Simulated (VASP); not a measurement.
# BaErO4 (F-43m) in VASP: further runs

BaErO4 is run at these levels: PBE; tasks: single point, relaxation of cell and atoms.

All numbers are computed with VASP 6.6.1; they aren't measurements. Logs are shortened: lines on timing, memory, paths and dates and some standing lists are left out, and cuts for length are marked.

### 1 The cell of the first run

Symmetry: F-43m, No. 216, cubic system. Conventional cell: a = 6.731 Å, b = 6.731 Å, c = 6.731 Å, α = 90.00°, β = 90.00°, γ = 90.00°. Ba (site symmetry -43m) has 12 O at 2.79 Å and 4 Er at 2.91 Å within 3.7 Å. Within 3.7 Å of Er (site symmetry -43m) lie 12 O at 2.79 Å and 4 Ba at 2.91 Å. Within 3.1 Å of O (site symmetry 3m) lie 6 O at 2.35 to 2.41 Å and 3 Er at 2.79 Å and 3 Ba at 2.79 Å.

The cell was built from a structure type or drawn by symmetry, and may not be a known phase.

### 2 Single point, PBE

INCAR

```
ALGO     = Normal         # electronic algorithm
EDIFF    = 1E-6           # SCF threshold, eV
ENCUT    = 600            # plane-wave cutoff, eV
GGA      = PE             # functional
GGA_COMPAT= F            
ISIF     = 2              # what is computed and relaxed
ISMEAR   = 0              # smearing method
LASPH    = T              # aspherical terms in the spheres
LCHARG   = F              # write CHGCAR
LMAXMIX  = 6              # l up to which the mixer works
LREAL    = F              # projectors in reciprocal space
LWAVE    = F              # write WAVECAR
NBANDS   = 30             # bands
NELM     = 200            # most SCF steps
PREC     = Accurate       # precision mode
SIGMA    = 0.1            # smearing width, eV
```

KPOINTS

```
k-points
0
Gamma
  4 4 4
```

POSCAR

```
BaErO4
1.0
    0.0000000000      3.3654962179      3.3654962179
    3.3654962179      0.0000000000      3.3654962179
    3.3654962179      3.3654962179      0.0000000000
Ba Er O
1 1 4
Direct
    0.2500000000      0.2500000000      0.2500000000
    0.0000000000      0.0000000000      0.0000000000
    0.6267629426      0.6267629426      0.1197111722
    0.6267629426      0.1197111722      0.6267629426
    0.6267629426      0.6267629426      0.6267629426
    0.1197111722      0.6267629426      0.6267629426
```

Potentials or basis: VASP PAW PBE potentials, release 64 (Ba_sv, Er_3, O), 4f in core.

Launch:

```bash
$ cat potpaw_PBE.64/Ba_sv/POTCAR potpaw_PBE.64/Er_3/POTCAR potpaw_PBE.64/O/POTCAR > POTCAR
$ mpirun -np 1 vasp_std > vasp.out
```

OUTCAR:

```text
EDIFF = 1E-6
   ENCUT = 600
   GGA = PE
   ISIF = 2
   ISMEAR = 0
   LASPH = T
   LREAL = F
   NELM = 200
   PREC = Accurate

 ion  position               nearest neighbor table
   1  0.250  0.250  0.250-   4 2.79   6 2.79   3 2.79   6 2.79   3 2.79   4 2.79   5 2.79   5 2.79
                             5 2.79   3 2.79   4 2.79   6 2.79   2 2.91   2 2.91   2 2.91   2 2.91
   2  0.000  0.000  0.000-   3 2.79   4 2.79   6 2.79   5 2.79   5 2.79   5 2.79   4 2.79   3 2.79
                             6 2.79   3 2.79   4 2.79   6 2.79   1 2.91   1 2.91   1 2.91   1 2.91
   3  0.627  0.627  0.120-   2 2.79   2 2.79   2 2.79   1 2.79   1 2.79   1 2.79
   4  0.627  0.120  0.627-   2 2.79   2 2.79   2 2.79   1 2.79   1 2.79   1 2.79
   5  0.627  0.627  0.627-   2 2.79   2 2.79   2 2.79   1 2.79   1 2.79   1 2.79
   6  0.120  0.627  0.627-   2 2.79   2 2.79   2 2.79   1 2.79   1 2.79   1 2.79

  LATTYP: Found a face centered cubic cell.
 ALAT       =     6.7309924358

  Lattice vectors:

 A1 = (   0.0000000000,   3.3654962179,   3.3654962179)
 A2 = (   3.3654962179,   0.0000000000,   3.3654962179)
 A3 = (   3.3654962179,   3.3654962179,   0.0000000000)

Analysis of symmetry for initial positions (statically):
=====================================================================
 Subroutine PRICEL returns:
 Original cell was already a primitive cell.

 Routine SETGRP: Setting up the symmetry group for a
 face centered cubic supercell.

 Subroutine GETGRP returns: Found 24 space group operations
 (whereof 24 operations were pure point group operations)
 out of a pool of 48 trial point group operations.

The static configuration has the point symmetry T_d .

Analysis of symmetry for dynamics (positions and initial velocities):
=====================================================================
 Subroutine PRICEL returns:
 Original cell was already a primitive cell.

 Routine SETGRP: Setting up the symmetry group for a
 face centered cubic supercell.

 Subroutine GETGRP returns: Found 24 space group operations
 (whereof 24 operations were pure point group operations)
 out of a pool of 48 trial point group operations.

The dynamic configuration has the point symmetry T_d .

 Subroutine INISYM returns: Found 24 space group operations
 (whereof 24 operations are pure point group operations),
 and found     1 'primitive' translations

----------------------------------------------------------------------------------------
[... 87 lines left out ...]
   NSW    =      0    number of steps for IOM
   IBRION =     -1    ionic relax: 0-MD 1-quasi-New 2-CG
   NFREE  =      0    steps in history (QN), initial steepest desc. (CG)
   ISIF   =      2    stress and relaxation
   ISYM   =      2    0-nonsym 1-usesym 2-fastsym
   POTIM  = 0.5000    time-step for ionic-motion
   TEBEG  =    0.0;   TEEND  =   0.0 temperature during run
   PSTRESS=    0.0 pullay stress
   NELECT =      43.0000    total number of electrons
   NUPDOWN=      -1.0000    fix difference up-down
   EMIN   =  10.00;   EMAX   =-10.00  energy-range for DOS
   EFERMI =   0.00;   METHOD = LEGACY
   ISMEAR =     0;   SIGMA  =   0.10  broadening in eV -4-tet -1-fermi 0-gaus
   EFERMI_NEDOS =   21; number of points for ismear=-14 and -15
   IALGO  =     38    algorithm
   IMIX   =      4    mixing-type and parameters
     AMIX     =   0.40;   BMIX     =  1.00
     AMIX_MAG =   1.60;   BMIX_MAG =  1.00
  volume/ion in A,a.u.               =      12.71        85.75
  Fermi-wavevector in a.u.,A,eV,Ry     =   1.352608  2.556058 24.892509  1.829548
  Thomas-Fermi vector in A             =   2.479932
   LORBIT       =      0    0 simple, 1 ext, 2 COOP (PROOUT), +10 PAW based schemes
   GGA     = PE    functional components
   LHFCALC =     F    Hartree Fock is set to
   AEXX    =    0.0000 exact exchange contribution
   IVDW    =     0    specifies the selected vdW correction
   LEPSILON=     F    determine dielectric tensor
   LRPA    =     F    only Hartree local field effects (RPA)
 non-spin polarized calculation
 Gauss-broadening in eV      SIGMA  =   0.10
  energy-cutoff  :      600.00
  volume of cell :       76.24
 maximum number of plane-waves:      2637
 NGX is ok and might be reduce to    40
   NGX = 19   NGY = 19   NGZ = 19

 number of electron      42.9999996 magnetization

 Free energy of the ion-electron system (eV)
  ---------------------------------------------------
  ext. energy  EPLUGINS =         0.00000000
  ---------------------------------------------------
  free energy    TOTEN  =       -29.36727690 eV

  energy without entropy =      -29.33595320  energy(sigma->0) =      -29.35161505

 E-fermi :   4.6793     XC(G=0): -11.5369

 val. band max:        4.6452128306   @ k =   0.5000   0.2500   0.0000
 cond. band min:       4.6946759316   @ k =  -0.2500   0.2500   0.0000
 fundamental gap:      0.0494631010
 Fermi energy:         4.6792507672

 k-point     1 :       0.0000    0.0000    0.0000
  band No.  band energies     occupation
      1     -23.1386      2.00000
      2     -21.8151      2.00000
      3     -21.8151      2.00000
      4     -21.8151      2.00000
      5     -14.1302      2.00000
      6     -11.8452      2.00000
[... 253 lines left out ...]
     29       8.1564      0.00000
     30       9.7203      0.00000

------------------------ aborting loop because EDIFF is reached ----------------------------------------

  FORCE on cell =-STRESS in cart. coord.  units (eV):
  Direction    XX          YY          ZZ          XY          YZ          ZX
  --------------------------------------------------------------------------------------
  -------------------------------------------------------------------------------------
  Total        0.6797308      0.6797308      0.6797308      0.0000000      0.0000000      0.0000000
  in kB       14.2846694     14.2846694     14.2846694      0.0000000      0.0000000      0.0000000
  external PRESSURE =      14.2846694 kB  Pullay stress =       0.0000000 kB

 VOLUME and BASIS-vectors are now :
 -----------------------------------------------------------------------------
  energy-cutoff  :      600.00
  volume of cell :       76.24
      direct lattice vectors                 reciprocal lattice vectors
     0.000000000  3.365496218  3.365496218    -0.148566502  0.148566502  0.148566502
     3.365496218  0.000000000  3.365496218     0.148566502 -0.148566502  0.148566502
     3.365496218  3.365496218  0.000000000     0.148566502  0.148566502 -0.148566502

 POSITION                                       TOTAL-FORCE (eV/Angst)
 -----------------------------------------------------------------------------------
      1.68275      1.68275      1.68275        -0.000000     -0.000000     -0.000000
      0.00000      0.00000      0.00000        -0.000000     -0.000000     -0.000000
      2.51226      2.51226      4.21874         0.003442      0.003442     -0.003442
      2.51226      4.21874      2.51226         0.003442     -0.003442      0.003442
      4.21874      4.21874      4.21874        -0.003442     -0.003442     -0.003442
      4.21874      2.51226      2.51226        -0.003442      0.003442      0.003442
 -----------------------------------------------------------------------------------
    total drift:                                0.000001      0.000001      0.000000

  FREE ENERGIE OF THE ION-ELECTRON SYSTEM (eV)
  ---------------------------------------------------
  free  energy   TOTEN  =       -29.3672769039 eV

  energy  without entropy=      -29.3359532002  energy(sigma->0) =      -29.35161505
```

stdout:

```text
POSCAR found type information on POSCAR BaErO
 POSCAR found :  3 types and       6 ions
 scaLAPACK will be used
 LDA part: xc-table for (Slater+PW92), standard interpolation
 POSCAR, INCAR and KPOINTS ok, starting setup
 FFT: planning ... GRIDC
 FFT: planning ... GRID_SOFT
 FFT: planning ... GRID
 WAVECAR not read
 entering main loop
```

Run time: 14 s. Hardware: 1 thread of Intel Xeon 6975P-C (Granite Rapids), shared host; peak memory 0.24 GiB.

Results:

* Free energy: -29.3673 eV
* Pressure: 1.4 GPa
* Largest force: 0.006 eV/Å
* Band gap on the k mesh: zero (an odd number of electrons rules out a gap without spin polarisation)

Forces in eV/Å, atoms in the order of the input:
```
Ba   0.000  0.000  0.000
Er   0.000  0.000  0.000
O    0.003  0.003 -0.003
O    0.003 -0.003  0.003
O   -0.003 -0.003 -0.003
O   -0.003  0.003  0.003
```

Caveat: the k points lie up to 0.40 Å⁻¹ apart, too coarse for converged energies and pressures of a metal; spin-orbit coupling is left out, which moves the levels of the heavy elements; the 4f electrons are frozen in the core, so they carry no moment and show no levels; an odd number of electrons without spin polarisation forces a metal; a magnetic or distorted state may lie lower; the run has no spin polarisation. Spin polarisation is off, so any magnetic state and its effect on volume and gap are missing.

### 3 Single point, PBE

This run uses another cell than the first one, of 14.78 Å³/atom.

INCAR

```
SYSTEM = BaErO4
PREC = Accurate
ENCUT = 600
EDIFF = 1E-6
ISMEAR = 0
SIGMA = 0.1
LREAL = .False.
LASPH = .True.
NELM = 200
ALGO = Normal
ISIF = 2
LWAVE = .False.
LCHARG = .True.
GGA = PE
LELF = .True.
LVHAR = .True.
NBANDS = 30
GGA_COMPAT = .False.
LMAXMIX = 6
```

KPOINTS

```
regular mesh
0
Gamma
  4 4 4
  0 0 0
```

POSCAR

```
BaErO4
1.0
    0.0000000000      3.5395458600      3.5395458600
    3.5395458600      0.0000000000      3.5395458600
    3.5395458600      3.5395458600      0.0000000000
Ba Er O
1 1 4
Direct
    0.2500000000      0.2500000000      0.2500000000
    0.0000000000      0.0000000000      0.0000000000
    0.6252265100      0.6252265100      0.1243204700
    0.6252265100      0.1243204700      0.6252265100
    0.6252265100      0.6252265100      0.6252265100
    0.1243204700      0.6252265100      0.6252265100
```

Potentials or basis: VASP PAW PBE potentials, release 64 (Ba_sv, Er_3, O), 4f in core.

Launch:

```bash
$ cat potpaw_PBE.64/Ba_sv/POTCAR potpaw_PBE.64/Er_3/POTCAR potpaw_PBE.64/O/POTCAR > POTCAR
$ mpirun -np 1 vasp_std > vasp.out
```

It took 16 s on 1 thread of Intel Xeon 6975P-C (Granite Rapids), shared host; peak memory 0.24 GiB.

Results (log left out):

```yaml
Free_energy: -28.9187 eV
Pressure: -11.3 GPa
Largest_force: 0.237 eV/Å
Band_gap_on_the_k_mesh: zero (an odd number of electrons rules out a gap without spin polarisation)
```

Forces in eV/Å, atoms in the order of the input:
```
Ba   0.000  0.000  0.000
Er   0.000  0.000  0.000
O   -0.137 -0.137  0.137
O   -0.137  0.137 -0.137
O    0.137  0.137  0.137
O    0.137 -0.137 -0.137
```

Levels at points of the mesh, in eV from the Fermi level:
```csv
k point,band 18,band 19,band 20,band 21,band 22,band 23,band 24,band 25
"(0.00, 0.00, 0.00)",-0.48,-0.48,-0.48,0.43,0.43,0.43,1.58,1.96
"(0.50, 0.00, 0.00)",-2.04,-2.04,-1.58,-0.46,0.25,0.25,1.06,2.33
"(0.50, 0.50, 0.00)",-2.16,-2.10,-1.83,-1.83,0.18,0.18,1.51,1.51
```

Caveat: the k points lie up to 0.38 Å⁻¹ apart, too coarse for converged energies and pressures of a metal; spin-orbit coupling is left out, which moves the levels of the heavy elements; the 4f electrons are frozen in the core, so they carry no moment and show no levels; an odd number of electrons without spin polarisation forces a metal; a magnetic or distorted state may lie lower; the run has no spin polarisation. Spin polarisation is off, so any magnetic state and its effect on volume and gap are missing.

### 4 Relaxation of cell and atoms, PBE

This run uses another cell than the first one, of 14.78 Å³/atom.

INCAR

```
SYSTEM = BaErO4
  PREC = Accurate
  ENCUT = 600
  EDIFF = 1E-7
  ISMEAR = 0
  SIGMA = 0.1
  LREAL = .False.
  LASPH = .True.
  NELM = 200
  ALGO = Normal
  ISIF = 3
  LWAVE = .False.
  LCHARG = .False.
  GGA = PE
  IBRION = 2
  NSW = 90
  EDIFFG = -0.04
  GGA_COMPAT = .False.
  NELMIN = 4
  LMAXMIX = 6
```

KPOINTS is that of step 3.

POSCAR is that of step 3.

Launch:

```bash
$ cat potpaw_PBE.64/Ba_sv/POTCAR potpaw_PBE.64/Er_3/POTCAR potpaw_PBE.64/O/POTCAR > POTCAR
$ mpirun -np 1 vasp_std > vasp.out
```

It took 59 s on 1 thread of Intel Xeon 6975P-C (Granite Rapids), shared host; peak memory 0.25 GiB.

The run converged. Its results:

```yaml
Free_energy: -29.3958 eV
Relaxed_volume: 12.88 Å³/atom
Relaxed_cell: a = 4.781 Å, b = 4.781 Å, c = 4.781 Å, α = 60.00°, β = 60.00°, γ = 60.00°
Space_group_after_relaxing_to_0.1_Å: F-43m (No. 216)
Energy_gained_by_relaxing: 79.5 meV/atom
Ionic_steps: 5
Pressure_after_relaxing: -0.3 GPa
Largest_force_after_relaxing: 0.026 eV/Å
Band_gap_on_the_k_mesh: zero (an odd number of electrons rules out a gap without spin polarisation)
```

Forces on the atoms (eV/Å):
```
Ba   0.000  0.000  0.000
Er   0.000  0.000  0.000
O   -0.015 -0.015  0.015
O   -0.015  0.015 -0.015
O    0.015  0.015  0.015
O    0.015 -0.015 -0.015
```

The path:
| step | energy change (eV) | largest force (eV/Å) | pressure (GPa) | volume (Å³) |
| --- | --- | --- | --- | --- |
| 1 | 0.0000 | 0.2374 | -11.29 | 88.69 |
| 2 | -0.4695 | 0.1241 | 1.76 | 75.98 |
| 3 | -0.4751 | 0.1397 | 0.11 | 77.05 |
| 4 | -0.4749 | 0.1427 | -0.21 | 77.27 |
| 5 | -0.4771 | 0.0257 | -0.26 | 77.29 |

Final structure:
```
Ba Er O
1.0
     0.00000    3.38095    3.38095
     3.38095    0.00000    3.38095
     3.38095    3.38095    0.00000
Ba Er O
1 1 4
Cartesian
  1.6905 1.6905 1.6905
  6.7619 6.7619 6.7619
  2.5248 2.5248 4.2371
  2.5248 4.2371 2.5248
  4.2371 4.2371 4.2371
  4.2371 2.5248 2.5248
```

Levels at points of the mesh, in eV from the Fermi level:
| k point | band 17 | band 18 | band 19 | band 20 | band 21 | band 22 | band 23 | band 24 | band 25 |
| --- | --- | --- | --- | --- | --- | --- | --- | --- | --- |
| (0.00, 0.00, 0.00) | -4.37 | -0.57 | -0.57 | -0.57 | 0.54 | 0.54 | 0.54 | 2.38 | 2.67 |
| (0.50, 0.00, 0.00) | -3.10 | -2.39 | -2.39 | -1.87 | -0.53 | 0.31 | 0.31 | 1.21 | 2.76 |
| (0.50, 0.50, 0.00) | -2.89 | -2.57 | -2.30 | -2.18 | -2.18 | 0.22 | 0.22 | 1.77 | 1.77 |

Caveat: the k points lie up to 0.40 Å⁻¹ apart in the final cell, too coarse for converged energies and pressures of a metal; spin-orbit coupling is left out, which moves the levels of the heavy elements; the 4f electrons are frozen in the core, so they carry no moment and show no levels; an odd number of electrons without spin polarisation forces a metal; a magnetic or distorted state may lie lower; the run has no spin polarisation. Spin polarisation is off, so any magnetic state and its effect on volume and gap are missing.

### 5 Summary

| task | cell | gap on the mesh (eV) | pressure (GPa) | largest force (eV/Å) |
| --- | --- | --- | --- | --- |
| single point | a = 4.760 Å, angles 60.0°, 6 atoms, atomic positions A | none | 1.4 | 0.01 |
| single point | a = 5.006 Å, angles 60.0°, 6 atoms, atomic positions B | none | -11.3 | 0.24 |
| relaxation of cell and atoms | relaxed from a = 5.006 Å, angles 60.0°, 6 atoms, atomic positions B | none | -0.3 | 0.03 |

Alike in all rows: level PBE; potentials or basis VASP PAW PBE potentials, release 64 (Ba_sv, Er_3, O), 4f in core; no spin polarisation; k mesh 4 × 4 × 4; cutoff (eV) 600; smearing gaussian 0.1 eV.

Caveats: all runs use coarse meshes; spin-orbit coupling is left out, which moves the levels of the heavy elements; the 4f electrons are frozen in the core, so they carry no moment and show no levels; an odd number of electrons without spin polarisation forces a metal; a magnetic or distorted state may lie lower; the run has no spin polarisation.

Absolute energies hang on the potentials; compare differences alone.
